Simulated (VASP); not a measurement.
A run of VASP 6.6.1 is set up as follows.

The input INCAR:

```
SYSTEM = Al3Si
PREC     = Accurate       ! precision mode
ENCUT    = 450            ! plane-wave cutoff, eV
EDIFF    = 1E-7           ! SCF threshold, eV
ISMEAR   = 0              ! smearing method
SIGMA    = 0.1            ! smearing width, eV
LREAL    = .FALSE.        ! projectors in reciprocal space
LASPH    = .TRUE.         ! aspherical terms in the spheres
NELM     = 120            ! most SCF steps
ALGO     = Normal         ! electronic algorithm
ISIF     = 2              ! what is computed and relaxed
LWAVE    = .FALSE.        ! write WAVECAR
LCHARG   = .FALSE.        ! write CHGCAR
LDIPOL   = .TRUE.       
IDIPOL   = 3            
DIPOL    = 0.5 0.5 0.369
GGA      = PE             ! functional
IBRION   = 2              ! ionic algorithm
NSW      = 36             ! ionic steps
EDIFFG   = -0.025         ! ionic threshold
GGA_COMPAT= .FALSE.      
NELMIN   = 4            
NELMDL   = -8
```

KPOINTS

```
regular mesh
0
G
  9 9 1
  0 0 0
```

Contents of POSCAR:

```
Al3Si
1.0
    2.8567582918      0.0000000000      0.0000000000
   -1.4283791459      2.4740252532      0.0000000000
    0.0000000000      0.0000000000     20.1013782055
Al Si
3 1
Selective dynamics
Direct
    0.6666666667      0.3333333333      0.1989913308  F F F
    0.3333333333      0.6666666667      0.3134471548  F F F
    0.0000000000      0.0000000000      0.4278999240  F F F
    0.5000000000      0.3333333333      0.5368488154  F F T
```

Potentials or basis: VASP PAW PBE potentials, release 64 (Al, Si).

Run with:

```bash
$ cat potpaw_PBE.64/Al/POTCAR potpaw_PBE.64/Si/POTCAR > POTCAR
$ mpirun -np 1 vasp_std > vasp.out
```

(1) Predict the energy gained by relaxing.

Results:

(1) 0.5 meV/atom.

Time and hardware: the PBE relaxation behind this (4 atoms in its input) took 76 s on one MPI rank of Intel Xeon 6975P-C (Granite Rapids). The host was shared with other jobs.
